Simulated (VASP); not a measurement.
# SnC4 (I4/mmm) in VASP: relaxation of cell and atoms with PBE

Aim: the relaxation of cell and atoms of SnC4 with PBE.

All numbers are computed with VASP 6.6.1; they aren't measurements. Logs are shortened: lines on timing, memory, paths and dates and some standing lists are left out, and cuts for length are marked.

**1. The cell of the first run**

Symmetry: I4/mmm, No. 139, tetragonal system. The conventional cell has a = 5.448 Å, b = 5.448 Å, c = 6.302 Å, α = 90.00°, β = 90.00°, γ = 90.00°. Within 3.3 Å of Sn (site symmetry 4/mmm) lie 8 C at 2.49 Å. Within 3.3 Å of C (site symmetry 2/m) lie 2 Sn at 2.49 Å and 6 C at 2.72 to 3.15 Å.

The cell was generated, and may not be a known phase.

**2. Relaxation of cell and atoms, PBE**

INCAR

```
  PREC = Accurate
  ENCUT = 600
  EDIFF = 1E-7
  ISMEAR = 0
  SIGMA = 0.2
  LREAL = F
  LASPH = T
  NELM = 120
  ALGO = Normal
  ISIF = 3
  LWAVE = F
  LCHARG = F
  GGA = PE
  IBRION = 2
  NSW = 36
  EDIFFG = -0.08
  GGA_COMPAT = F
  NELMIN = 4
```

KPOINTS

```
regular mesh
0
Gamma
  4 4 4
```

POSCAR

```
SnC4
1.0
   -2.7238923200      2.7238923200      3.1508383000
    2.7238923200     -2.7238923200      3.1508383000
    2.7238923200      2.7238923200     -3.1508383000
Sn C
1 4
Direct
    0.0000000000      0.0000000000      0.0000000000
    0.0000000000      0.0000000000      0.5000000000
    0.5000000000      0.5000000000      0.5000000000
    0.0000000000      0.5000000000      0.0000000000
    0.5000000000      0.0000000000      0.0000000000
```

Potentials or basis: VASP PAW PBE potentials, release 64 (Sn_d, C).

The run is started by

```bash
$ cat potpaw_PBE.64/Sn_d/POTCAR potpaw_PBE.64/C/POTCAR > POTCAR
$ mpirun -np 1 vasp_std > vasp.out
```

OUTCAR:

```text
PREC = Accurate
   ENCUT = 600
   EDIFF = 1E-7
   ISMEAR = 0
   LREAL = F
   LASPH = T
   NELM = 120
   ISIF = 3
   GGA = PE
   IBRION = 2
   NSW = 36
   EDIFFG = -0.08
   NELMIN = 4

 ion  position               nearest neighbor table
   1  0.000  0.000  0.000-   2 2.49   3 2.49   4 2.49   5 2.49   2 2.49   4 2.49   5 2.49   3 2.49

   2  0.000  0.000  0.500-   1 2.49   1 2.49
   3  0.500  0.500  0.500-   1 2.49   1 2.49
   4  0.000  0.500  0.000-   1 2.49   1 2.49
   5  0.500  0.000  0.000-   1 2.49   1 2.49

  LATTYP: Found a body centered tetragonal cell.
 ALAT       =     5.4477846400
 C/A-ratio  =     1.1567411373

  Lattice vectors:

 A1 = (  -2.7238923200,   2.7238923200,   3.1508383000)
 A2 = (   2.7238923200,  -2.7238923200,   3.1508383000)
 A3 = (   2.7238923200,   2.7238923200,  -3.1508383000)

Analysis of symmetry for initial positions (statically):
=====================================================================
 Subroutine PRICEL returns:
 Original cell was already a primitive cell.

 Routine SETGRP: Setting up the symmetry group for a
 body centered tetragonal supercell.

 Subroutine GETGRP returns: Found 16 space group operations
 (whereof 16 operations were pure point group operations)
 out of a pool of 16 trial point group operations.

The static configuration has the point symmetry D_4h.

Analysis of symmetry for dynamics (positions and initial velocities):
=====================================================================
 Subroutine PRICEL returns:
 Original cell was already a primitive cell.

 Routine SETGRP: Setting up the symmetry group for a
 body centered tetragonal supercell.

 Subroutine GETGRP returns: Found 16 space group operations
 (whereof 16 operations were pure point group operations)
 out of a pool of 16 trial point group operations.

The dynamic configuration has the point symmetry D_4h.

 Subroutine INISYM returns: Found 16 space group operations
 (whereof 16 operations are pure point group operations),
 and found     1 'primitive' translations

----------------------------------------------------------------------------------------

                                     Primitive cell

  volume of cell :      93.5117

  direct lattice vectors                    reciprocal lattice vectors
    -2.723892320  2.723892320  3.150838300     0.000000000  0.183560854  0.158687928
     2.723892320 -2.723892320  3.150838300     0.183560854  0.000000000  0.158687928
     2.723892320  2.723892320 -3.150838300     0.183560854  0.183560854  0.000000000

  length of vectors
     4.976641512  4.976641512  4.976641512     0.242644690  0.242644690  0.259594249

  position of ions in fractional coordinates (direct lattice)
     0.000000000  0.000000000  0.000000000
     0.000000000  0.000000000  0.500000000
     0.500000000  0.500000000  0.500000000
     1.000000000  0.500000000  0.000000000
     0.500000000  1.000000000  0.000000000

  ion indices of the primitive-cell ions
   primitive index   ion index
                 1           1
                 2           2
                 3           3
                 4           4
                 5           5

----------------------------------------------------------------------------------------

 KPOINTS: regular mesh

Automatic generation of k-mesh.
 Grid dimensions read from file:
 generate k-points for:    4    4    4

 Generating k-lattice:

  Cartesian coordinates                     Fractional coordinates (reciprocal lattice)
     0.000000000  0.045890213  0.039671982     0.250000000 -0.000000000  0.000000000
     0.045890213  0.000000000  0.039671982    -0.000000000  0.250000000  0.000000000
     0.045890213  0.045890213  0.000000000     0.000000000  0.000000000  0.250000000

  Length of vectors
     0.060661172  0.060661172  0.064898562

  Shift w.r.t. Gamma in fractional coordinates (k-lattice)
     0.000000000  0.000000000  0.000000000

 Subroutine IBZKPT returns following result:
 ===========================================

 Found     13 irreducible k-points:

 Following reciprocal coordinates:
            Coordinates               Weight
  0.000000  0.000000  0.000000      1.000000
  0.250000 -0.000000  0.000000      8.000000
  0.500000 -0.000000  0.000000      4.000000
  0.250000  0.250000  0.000000      8.000000
  0.500000  0.250000  0.000000     16.000000
 -0.250000  0.250000  0.000000      4.000000
  0.500000  0.500000  0.000000      2.000000
  0.250000  0.250000  0.250000      2.000000
 -0.250000  0.250000  0.250000      4.000000
  0.500000  0.500000  0.250000      4.000000
 -0.250000  0.500000  0.250000      8.000000
 -0.250000 -0.250000  0.250000      2.000000
  0.500000  0.500000  0.500000      1.000000
   k-points           NKPTS =     13   k-points in BZ     NKDIM =     13   number of bands    NBANDS=     19
   number of dos      NEDOS =    301   number of ions     NIONS =      5
   total plane-waves  NPLWV =  64000
   dimension x,y,z NGX =    40 NGY =   40 NGZ =   40
   dimension x,y,z NGXF=    80 NGYF=   80 NGZF=   80
   ions per type =               1   4
   NGX,Y,Z   is equivalent  to a cutoff of  13.36, 13.36, 13.36 a.u.
   NGXF,Y,Z  is equivalent  to a cutoff of  26.72, 26.72, 26.72 a.u.
 SYSTEM =  unknown system
   PREC   = accura    normal or accurate (medium, high low for compatibility)
   ISTART =      0    job   : 0-new  1-cont  2-samecut
   ICHARG =      2    charge: 1-file 2-atom 10-const
   ISPIN  =      1    spin polarized calculation?
   LNONCOLLINEAR =      F non collinear calculations
   LSORBIT =      F    spin-orbit coupling
   LASPH  =      T    aspherical Exc in radial PAW
   ENCUT  =  600.0 eV  44.10 Ry    6.64 a.u.   9.94  9.94  9.94*2*pi/ulx,y,z
   NELM   =    120;   NELMIN=  4; NELMDL= -5     # of ELM steps
   EDIFF  = 0.1E-06   stopping-criterion for ELM
   LREAL  =      F    real-space projection
   EDIFFG = -.8E-01   stopping-criterion for IOM
   NSW    =     36    number of steps for IOM
   IBRION =      2    ionic relax: 0-MD 1-quasi-New 2-CG
   NFREE  =      1    steps in history (QN), initial steepest desc. (CG)
   ISIF   =      3    stress and relaxation
   ISYM   =      2    0-nonsym 1-usesym 2-fastsym
   POTIM  = 0.5000    time-step for ionic-motion
   TEBEG  =    0.0;   TEEND  =   0.0 temperature during run
   PSTRESS=    0.0 pullay stress
   NELECT =      30.0000    total number of electrons
   NUPDOWN=      -1.0000    fix difference up-down
   EMIN   =  10.00;   EMAX   =-10.00  energy-range for DOS
   EFERMI =   0.00;   METHOD = LEGACY
   ISMEAR =     0;   SIGMA  =   0.20  broadening in eV -4-tet -1-fermi 0-gaus
   EFERMI_NEDOS =   21; number of points for ismear=-14 and -15
   IALGO  =     38    algorithm
   IMIX   =      4    mixing-type and parameters
     AMIX     =   0.40;   BMIX     =  1.00
     AMIX_MAG =   1.60;   BMIX_MAG =  1.00
  volume/ion in A,a.u.               =      18.70       126.21
  Fermi-wavevector in a.u.,A,eV,Ry     =   1.120710  2.117835 17.088794  1.255991
  Thomas-Fermi vector in A             =   2.257358
   LORBIT       =      0    0 simple, 1 ext, 2 COOP (PROOUT), +10 PAW based schemes
   GGA     = PE    functional components
   LHFCALC =     F    Hartree Fock is set to
   AEXX    =    0.0000 exact exchange contribution
   IVDW    =     0    specifies the selected vdW correction
   LEPSILON=     F    determine dielectric tensor
   LRPA    =     F    only Hartree local field effects (RPA)
 conjugate gradient relaxation of ions
 non-spin polarized calculation
 Gauss-broadening in eV      SIGMA  =   0.20
  energy-cutoff  :      600.00
  volume of cell :       93.51
 maximum number of plane-waves:      3140
   NGX = 19   NGY = 19   NGZ = 19

--------------------------------------- Ionic step        1  -------------------------------------------

 number of electron      30.0000003 magnetization

 Free energy of the ion-electron system (eV)
  ---------------------------------------------------
  ext. energy  EPLUGINS =         0.00000000
  ---------------------------------------------------
  free energy    TOTEN  =       -19.83500092 eV

  energy without entropy =      -19.73253797  energy(sigma->0) =      -19.78376944

 E-fermi :   1.7717     XC(G=0):  -9.0057

 val. band max:        1.7395647707   @ k =   0.5000   0.5000   0.5000
 cond. band min:       1.8247270392   @ k =   0.5000  -0.0000   0.0000
 fundamental gap:      0.0851622685
 Fermi energy:         1.7717287922

 k-point     1 :       0.0000    0.0000    0.0000
  band No.  band energies     occupation
      1     -19.3932      2.00000
      2     -19.3932      2.00000
      3     -19.3859      2.00000
      4     -19.3451      2.00000
      5     -19.3319      2.00000
      6     -10.1074      2.00000
[... 11 lines left out ...]
     18       3.6176      0.00000
     19       4.2167      0.00000
[... 362 lines left out ...]
 POSITION                                       TOTAL-FORCE (eV/Angst)
 -----------------------------------------------------------------------------------
     -0.00000      0.00000      0.00000         0.000000      0.000000      0.000000
      1.18644      1.18644     -1.42789         0.000000      0.000000     -0.000000
      1.18644      1.18644      1.42789         0.000000     -0.000000     -0.000000
      1.18644     -1.18644      1.42789        -0.000000     -0.000000      0.000000
     -1.18644      1.18644      1.42789        -0.000000     -0.000000     -0.000000
 -----------------------------------------------------------------------------------
    total drift:                                0.000000     -0.000000      0.000000

  FREE ENERGIE OF THE ION-ELECTRON SYSTEM (eV)
  ---------------------------------------------------
  free  energy   TOTEN  =       -22.1736903602 eV

  energy  without entropy=      -22.1095499492  energy(sigma->0) =      -22.14162015

[... ionic steps 4 to 14 ...]

--------------------------------------- Ionic step       15  -------------------------------------------

 number of electron      30.0000003 magnetization

 E-fermi :  10.5737     XC(G=0): -12.5342

 val. band max:       10.4917734379   @ k =   0.5000   0.2500   0.0000
 cond. band min:      10.6913338924   @ k =  -0.2500  -0.2500   0.2500
 fundamental gap:      0.1995604545
 Fermi energy:        10.5737466303

 k-point     1 :       0.0000    0.0000    0.0000
  band No.  band energies     occupation
      1     -11.4705      2.00000
      2     -11.0674      2.00000
      3     -10.8977      2.00000
      4     -10.8977      2.00000
      5     -10.7731      2.00000
      6      -9.7296      2.00000
[... 11 lines left out ...]
     18      18.2468      0.00000
     19      18.9181      0.00000
[... 323 lines left out ...]
 POSITION                                       TOTAL-FORCE (eV/Angst)
 -----------------------------------------------------------------------------------
      0.00000      0.00000      0.00000         0.000000      0.000000      0.000000
      0.80423      0.80423     -2.25551        -0.000000      0.000000     -0.000000
      0.80423      0.80423      2.25551         0.000000     -0.000000      0.000000
      0.80423     -0.80423      2.25551        -0.000000     -0.000000     -0.000000
     -0.80423      0.80423      2.25551         0.000000      0.000000     -0.000000
 -----------------------------------------------------------------------------------
    total drift:                                0.000000     -0.000000      0.000000

  FREE ENERGIE OF THE ION-ELECTRON SYSTEM (eV)
  ---------------------------------------------------
  free  energy   TOTEN  =       -29.7563028018 eV

  energy  without entropy=      -29.7207497413  energy(sigma->0) =      -29.73852627

--------------------------------------- Ionic step       17  -------------------------------------------

 number of electron      29.9999996 magnetization

 Free energy of the ion-electron system (eV)
  ---------------------------------------------------
  ext. energy  EPLUGINS =         0.00000000
  ---------------------------------------------------
  free energy    TOTEN  =       -30.25855585 eV

  energy without entropy =      -30.22738342  energy(sigma->0) =      -30.24296964

 E-fermi :   7.7334     XC(G=0): -11.3704

 val. band max:        7.7203084121   @ k =  -0.2500   0.2500   0.2500
 cond. band min:       7.9936155780   @ k =   0.5000   0.5000   0.0000
 fundamental gap:      0.2733071659
 Fermi energy:         7.7333861831

 k-point     1 :       0.0000    0.0000    0.0000
  band No.  band energies     occupation
      1     -13.9745      2.00000
      2     -13.9620      2.00000
      3     -13.8354      2.00000
      4     -13.8354      2.00000
      5     -13.7746      2.00000
      6     -11.0471      2.00000
[... 11 lines left out ...]
     18      15.0438      0.00000
     19      15.2726      0.00000
[... 284 lines left out ...]
 POSITION                                       TOTAL-FORCE (eV/Angst)
 -----------------------------------------------------------------------------------
      0.00000      0.00000      0.00000         0.000000      0.000000     -0.000000
      0.82855      0.82855     -2.46276         0.000000     -0.000000      0.000000
      0.82855      0.82855      2.46276         0.000000     -0.000000      0.000000
      0.82855     -0.82855      2.46276        -0.000000      0.000000      0.000000
      0.82855     -0.82855      7.38828        -0.000000     -0.000000      0.000000
 -----------------------------------------------------------------------------------
    total drift:                                0.000000     -0.000000      0.000000

  FREE ENERGIE OF THE ION-ELECTRON SYSTEM (eV)
  ---------------------------------------------------
  free  energy   TOTEN  =       -30.2585558496 eV

  energy  without entropy=      -30.2273834217  energy(sigma->0) =      -30.24296964

 reached required accuracy - stopping structural energy minimisation
```

It took 9.2 min on 1 thread of Intel Xeon 8481C, shared host; peak memory 0.26 GiB.

Results:

| Item | Value |
| --- | --- |
| Free energy | -30.2586 eV |
| Relaxed volume | 10.82 Å³/atom |
| Relaxed cell | a = 5.455 Å, b = 5.455 Å, c = 5.455 Å, α = 144.63°, β = 144.63°, γ = 50.89° |
| Space group after relaxing (to 0.1 Å) | I4/mmm (No. 139) |
| Pressure after relaxing | 0.7 GPa |
| Band gap on the k mesh | zero (bands 15 and 16 overlap by 2.12 eV) |

Final structure:
```yaml
crystal:
  lattice:
    - [-1.65710, 1.65710, 4.92552]
    - [1.65710, -1.65710, 4.92552]
    - [1.65710, 1.65710, -4.92552]
  atoms:
    - { symbol: Sn, position: [0.00000, 0.00000, 0.00000] }
    - { symbol: C, position: [0.00000, 0.00000, 0.50000] }
    - { symbol: C, position: [0.50000, 0.50000, 0.50000] }
    - { symbol: C, position: [0.00000, 0.50000, 0.00000] }
    - { symbol: C, position: [0.50000, 0.00000, 0.00000] }
```

Caveat: the k points lie up to 0.50 Å⁻¹ apart in the final cell, too coarse for converged energies and pressures of a metal; the volume moved by over 15 % at a fixed basis, so the end points are rough; spin-orbit coupling is left out, which moves the levels of the heavy elements.

The gap in the log of VASP goes by the Fermi energy; the results here count the filled bands.